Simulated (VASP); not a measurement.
Write the native input for VASP 6.6.1 that does the following.

- Task: single point
- Functional: LDA
- Potentials or basis: VASP PAW LDA potentials, release 64 (Ga_d, N)
- Cutoff: 520 eV
- k mesh: 12 × 12 × 1
- Occupations: gaussian, width 0.04 eV
- Spin: no spin polarisation
- Dipole correction: yes
- Further INCAR settings: ALGO = Normal; EDIFF = 1e-06; NBANDS = 16; NELMDL = -8

The structure of GaN lies in POSCAR:

```
GaN
1.0
    3.1865670820      0.0000000000      0.0000000000
   -1.5932835410      2.7596480439      0.0000000000
    0.0000000000      0.0000000000     22.5800000000
Ga N
1 1
Direct
    0.3333333333      0.6666666667      0.3298616334
    0.6666666667      0.3333333333      0.3296799097
```

The input as run:

INCAR

```
  ALGO = Normal
  DIPOL = 0.5 0.5 0.330
  EDIFF = 1E-6
  ENCUT = 520
  GGA = CA
  GGA_COMPAT = F
  IDIPOL = 3
  ISIF = 2
  ISMEAR = 0
  LASPH = T
  LCHARG = F
  LDIPOL = T
  LREAL = F
  LWAVE = F
  NBANDS = 16
  NELM = 120
  NELMDL = -8
  PREC = Accurate
  SIGMA = 0.04
```

KPOINTS

```
k-points
0
Gamma
  12 12 1
```

Potentials or basis: VASP PAW LDA potentials, release 64 (Ga_d, N).

Command:

```console
$ cat potpaw_LDA.64/Ga_d/POTCAR potpaw_LDA.64/N/POTCAR > POTCAR
$ mpirun -np 1 vasp_std > vasp.out
```

Results of the run:

```json
{
  "Largest force": "0.018 eV/Å",
  "Band gap on the k mesh": "2.29 eV (least direct gap 2.58 eV)"
}
```

Run time: 79 s on 1 thread of Intel(R) Xeon(R) Platinum 8488C (Sapphire Rapids), with other jobs on the host, peak memory 0.25 GiB.
